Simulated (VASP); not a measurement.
# Ti (P6_3/mmc) in VASP: relaxation of cell and atoms with LDA

Aim: the relaxation of cell and atoms of Ti with LDA.

Program: VASP 6.6.1. These are calculated values, not measurements. Logs are shortened: lines on timing, memory, paths and dates and some standing lists are left out, and cuts for length are marked.

## 1. The cell of the first run

Symmetry: P6_3/mmc, No. 194, hexagonal system. Conventional cell: a = 2.950 Å, b = 2.950 Å, c = 4.680 Å, α = 90.00°, β = 90.00°, γ = 120.00°. Within 3.8 Å of Ti (site symmetry -6m2) lie 12 Ti at 2.89 to 2.95 Å.

## 2. Relaxation of cell and atoms, LDA

Input file INCAR:

```
ALGO = Normal
EDIFF = 1E-7
EDIFFG = -0.01
ENCUT = 500
GGA = CA
GGA_COMPAT = False
IBRION = 2
ISIF = 3
ISMEAR = -1
LASPH = True
LCHARG = False
LREAL = False
LWAVE = False
NELM = 120
NELMIN = 4
NSW = 80
PREC = Accurate
SIGMA = 0.1
```

Input file KPOINTS:

```
k-points
0
Gamma
  8 8 5
```

Input file POSCAR:

```
Ti
1.0
    2.9500000000      0.0000000000      0.0000000000
   -1.4750000000      2.5547749400      0.0000000000
    0.0000000000      0.0000000000      4.6800000000
Ti
2
Direct
    0.3333333327      0.6666666654      0.2500000000
    0.6666666673      0.3333333346      0.7500000000
```

Potentials or basis: VASP PAW LDA potentials, release 64 (Ti_sv).

On the command line:

```
> cat potpaw_LDA.64/Ti_sv/POTCAR > POTCAR
> mpirun -np 1 vasp_std > vasp.out
```

OUTCAR:

```text
EDIFF = 1E-7
   EDIFFG = -0.01
   ENCUT = 500
   GGA = CA
   IBRION = 2
   ISIF = 3
   ISMEAR = -1
   LASPH = True
   LREAL = False
   NELM = 120
   NELMIN = 4
   NSW = 80
   PREC = Accurate

 ion  position               nearest neighbor table
   1  0.333  0.667  0.250-   2 2.89   2 2.89   2 2.89   2 2.89   2 2.89   2 2.89
   2  0.667  0.333  0.750-   1 2.89   1 2.89   1 2.89   1 2.89   1 2.89   1 2.89

  LATTYP: Found a hexagonal cell.
 ALAT       =     2.9500000000
 C/A-ratio  =     1.5864406780

  Lattice vectors:

 A1 = (   2.9500000000,   0.0000000000,   0.0000000000)
 A2 = (  -1.4750000000,   2.5547749400,   0.0000000000)
 A3 = (   0.0000000000,   0.0000000000,   4.6800000000)

Analysis of symmetry for initial positions (statically):
=====================================================================
 Subroutine PRICEL returns:
 Original cell was already a primitive cell.

 Routine SETGRP: Setting up the symmetry group for a
 hexagonal supercell.

 Subroutine GETGRP returns: Found 24 space group operations
 (whereof 12 operations were pure point group operations)
 out of a pool of 24 trial point group operations.

The static configuration has the point symmetry D_3d.
 The point group associated with its full space group is D_6h.

Analysis of symmetry for dynamics (positions and initial velocities):
=====================================================================
 Subroutine PRICEL returns:
 Original cell was already a primitive cell.

 Routine SETGRP: Setting up the symmetry group for a
 hexagonal supercell.

 Subroutine GETGRP returns: Found 24 space group operations
 (whereof 12 operations were pure point group operations)
 out of a pool of 24 trial point group operations.

The dynamic configuration has the point symmetry D_3d.
 The point group associated with its full space group is D_6h.

 Subroutine INISYM returns: Found 24 space group operations
 (whereof 12 operations are pure point group operations),
 and found     1 'primitive' translations

----------------------------------------------------------------------------------------

                                     Primitive cell

  volume of cell :      35.2712

  direct lattice vectors                    reciprocal lattice vectors
     2.950000000  0.000000000  0.000000000     0.338983051  0.195711956  0.000000000
    -1.475000000  2.554774940  0.000000000     0.000000000  0.391423911  0.000000000
     0.000000000  0.000000000  4.680000000     0.000000000  0.000000000  0.213675214
[... 96 lines left out ...]
   NUPDOWN=      -1.0000    fix difference up-down
   EMIN   =  10.00;   EMAX   =-10.00  energy-range for DOS
   EFERMI =   0.00;   METHOD = LEGACY
   ISMEAR =    -1;   SIGMA  =   0.10  broadening in eV -4-tet -1-fermi 0-gaus
   EFERMI_NEDOS =   21; number of points for ismear=-14 and -15
   IALGO  =     38    algorithm
   IMIX   =      4    mixing-type and parameters
     AMIX     =   0.40;   BMIX     =  1.00
     AMIX_MAG =   1.60;   BMIX_MAG =  1.00
  volume/ion in A,a.u.               =      17.64       119.01
  Fermi-wavevector in a.u.,A,eV,Ry     =   1.439920  2.721055 28.209912  2.073370
  Thomas-Fermi vector in A             =   2.558722
   LORBIT       =      0    0 simple, 1 ext, 2 COOP (PROOUT), +10 PAW based schemes
   GGA     = CA    functional components
   LHFCALC =     F    Hartree Fock is set to
   AEXX    =    0.0000 exact exchange contribution
   IVDW    =     0    specifies the selected vdW correction
   LEPSILON=     F    determine dielectric tensor
   LRPA    =     F    only Hartree local field effects (RPA)
 conjugate gradient relaxation of ions
 non-spin polarized calculation
  energy-cutoff  :      500.00
  volume of cell :       35.27
 maximum number of plane-waves:       929
 NGX is ok and might be reduce to    24

--------------------------------------- Ionic step        1  -------------------------------------------

 number of electron      24.0000002 magnetization

 Free energy of the ion-electron system (eV)
  ---------------------------------------------------
  ext. energy  EPLUGINS =         0.00000000
  ---------------------------------------------------
  free energy    TOTEN  =       -17.03562369 eV

  energy without entropy =      -16.95537386  energy(sigma->0) =      -16.99549877

------------------------ aborting loop because EDIFF is reached ----------------------------------------

  FORCE on cell =-STRESS in cart. coord.  units (eV):
  Direction    XX          YY          ZZ          XY          YZ          ZX
  --------------------------------------------------------------------------------------
  -------------------------------------------------------------------------------------
  Total       -2.1133854     -2.1133854     -2.2110884     -0.0000000      0.0000000      0.0000000
  in kB      -95.9994575    -95.9994574   -100.4375631     -0.0000000      0.0000000      0.0000000
  external PRESSURE =     -97.4788260 kB  Pullay stress =       0.0000000 kB
[... 167 lines left out ...]
--------------------------------------- Ionic step        6  -------------------------------------------

 number of electron      24.0000004 magnetization

 Free energy of the ion-electron system (eV)
  ---------------------------------------------------
  ext. energy  EPLUGINS =         0.00000000
  ---------------------------------------------------
  free energy    TOTEN  =       -17.13534348 eV

  energy without entropy =      -17.06333400  energy(sigma->0) =      -17.09933874

 E-fermi :   8.8875     XC(G=0): -12.1491

 val. band max:        8.7275636727   @ k =   0.3750   0.2500   0.4000
 cond. band min:       8.9317869642   @ k =   0.3750   0.2500   0.4000
 fundamental gap:      0.2042232915
 Fermi energy:         8.8875414059

 k-point     1 :       0.0000    0.0000    0.0000
  band No.  band energies     occupation
      1     -47.1339      2.00000
      2     -46.9389      2.00000
      3     -24.2039      2.00000
      4     -23.3780      2.00000
      5     -23.3780      2.00000
      6     -23.2748      2.00000
[... 433 lines left out ...]
      3     -24.0364      2.00000
      4     -23.9654      2.00000
      5     -23.5520      2.00000
      6     -23.4669      2.00000
[... 8 lines left out ...]
     15      10.3155      0.00000
     16      11.1598      0.00000

 [... further k-points ...]

------------------------ aborting loop because EDIFF is reached ----------------------------------------

  FORCE on cell =-STRESS in cart. coord.  units (eV):
  Direction    XX          YY          ZZ          XY          YZ          ZX
  --------------------------------------------------------------------------------------
  -------------------------------------------------------------------------------------
  Total       -0.0120166     -0.0120166      0.0073656      0.0000000      0.0000000      0.0000000
  in kB       -0.5975695     -0.5975695      0.3662841      0.0000000      0.0000000      0.0000000
  external PRESSURE =      -0.2762849 kB  Pullay stress =       0.0000000 kB
[... 17 lines left out ...]
  FREE ENERGIE OF THE ION-ELECTRON SYSTEM (eV)
  ---------------------------------------------------
  free  energy   TOTEN  =       -17.1353434781 eV

  energy  without entropy=      -17.0633340013  energy(sigma->0) =      -17.09933874

 reached required accuracy - stopping structural energy minimisation
```

OSZICAR:

```text
N       E                     dE             d eps       ncg     rms          rms(c)
DAV:   1     0.244458504730E+03    0.24446E+03   -0.13282E+04   960   0.181E+03
DAV:   2     0.895725137990E+01   -0.23550E+03   -0.23424E+03   992   0.488E+02
[... 66 lines left out ...]
DAV:   1    -0.171354393981E+02   -0.99764E-04   -0.24996E-03  1464   0.725E-01    0.851E-02
DAV:   2    -0.171353437803E+02    0.95618E-04   -0.37725E-04  1392   0.245E-01    0.233E-02
DAV:   3    -0.171353390398E+02    0.47405E-05   -0.69697E-05  1456   0.618E-02    0.878E-03
DAV:   4    -0.171353413483E+02   -0.23085E-05   -0.90857E-06  1288   0.264E-02    0.352E-03
DAV:   5    -0.171353433103E+02   -0.19619E-05   -0.60446E-06  1352   0.166E-02    0.480E-03
DAV:   6    -0.171353434679E+02   -0.15765E-06   -0.95933E-07  1104   0.104E-02    0.125E-03
DAV:   7    -0.171353434781E+02   -0.10226E-07   -0.12688E-07   656   0.409E-03
   6 F= -.17135343E+02 E0= -.17099339E+02  d E =-.248902E-04
```

Run time: 94 s. Hardware: 1 thread of Intel Xeon (Emerald Rapids), shared host; peak memory 0.15 GiB.

What came out:

```
Free energy                           : -17.1353 eV
Relaxed volume                        : 16.11 Å³/atom
Relaxed cell                          : a = 2.863 Å, b = 2.863 Å, c = 4.538 Å, α = 90.00°, β = 90.00°, γ = 120.00°
Space group after relaxing (to 0.1 Å) : P6_3/mmc (No. 194)
Energy gained by relaxing             : 49.9 meV/atom
Ionic steps                           : 6
Pressure after relaxing               : 0.0 GPa
Band gap on the k mesh                : zero (bands 12 and 13 overlap by 0.97 eV)
```

Step by step:
```tsv
step	energy change (eV)	largest force (eV/Å)	pressure (GPa)	volume (Å³)
1	0.0000	0.0000	-9.75	35.27
2	-0.0378	0.0000	9.72	30.07
3	-0.0997	0.0000	-0.10	32.23
4	-0.0997	0.0000	0.14	32.18
5	-0.0997	0.0000	-0.09	32.23
6	-0.0997	0.0000	-0.03	32.22
```

Final structure:
```
Ti
1.0
     2.86314    0.00000    0.00000
    -1.43157    2.47955    0.00000
     0.00000    0.00000    4.53823
Ti
2
Direct
  0.33333 0.66667 0.25000
  0.66667 0.33333 0.75000
```

LDA usually gives volumes a few per cent too small. Zero-point motion and thermal expansion aren't in these numbers.

The gap in the log of VASP goes by the Fermi energy; the results here count the filled bands.